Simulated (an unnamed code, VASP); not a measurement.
One calculation of PtSe2, two programs

```
Pt Se
1.0
     3.91508    0.00000    0.00000
    -1.95754    3.22911    0.00000
     0.00000    0.00000    5.27716
Pt Se
1 2
Direct
  0.00000 0.00000 0.00000
  0.33702 0.67404 0.23858
  0.66298 0.32596 0.76142
```

Change from the starting cell: uniaxial_x strain +5.0%.

Alike in both runs: task single point; functional HSE06; k mesh 6 × 6 × 4; occupations fermi-dirac, width 0.02 eV; no spin polarisation.

|  | VASP | unnamed code |
| --- | --- | --- |
| version | VASP 6.6.1 | unnamed code |
| potentials or method | VASP PAW PBE potentials, release 64 (Pt, Se) | plane waves, PAW |
| plane-wave cutoff (eV) | 520 | 420 |
| valence electrons in the cell | 22 | 50 |

The unnamed code gave:

* pressure (GPa): -4.4
* traceless stress, the component that is largest in VASP (GPa): -4.74
* rms of the force components (eV/Å): 0.147

Q: What did VASP give for the same quantities?

A: Pressure (GPa): -4.6; traceless stress, the component that is largest in VASP (GPa): -4.76; rms of the force components (eV/Å): 0.152.

Atom by atom the forces differ by 0.005 eV/Å (rms over components). VASP's potentials hold 22 valence electrons a cell and the unnamed code's 50, so a difference there can come from the potentials and not from the codes. The unnamed code's warnings: stress exchange threshold loose, stress scf threshold loose.

Spin-orbit coupling is off throughout.
